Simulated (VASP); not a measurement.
A run of VASP 6.6.1 is set up as follows.

File INCAR:

```
  PREC = Accurate
  ENCUT = 520
  EDIFF = 1E-6
  ISMEAR = -1
  SIGMA = 0.08
  LREAL = False
  LASPH = True
  NELM = 100
  ALGO = Normal
  ISIF = 2
  LWAVE = False
  LCHARG = False
  GGA = PE
  NBANDS = 6
```

Contents of KPOINTS:

```
regular mesh
0
Gamma
  16 16 16
```

The input POSCAR:

```
H
1.0
    1.4470888879      0.0000000000      0.0000000000
    0.0000000000      1.4470888879      0.0000000000
    0.0000000000      0.0000000000      1.4470888879
H
1
Direct
    0.0000000000      0.0000000000      0.0000000000
```

Potentials or basis: VASP PAW PBE potentials, release 64 (H).

The run is started by

```sh
$ cat potpaw_PBE.64/H/POTCAR > POTCAR
$ mpirun -np 1 vasp_std > vasp.out
```

Task: Estimate the pressure.

Result: 1.6 GPa.

Timing: the PBE single point behind this needed 1.2 s of wall time on one MPI rank of Intel Xeon 6975P-C. The host was shared with other jobs.
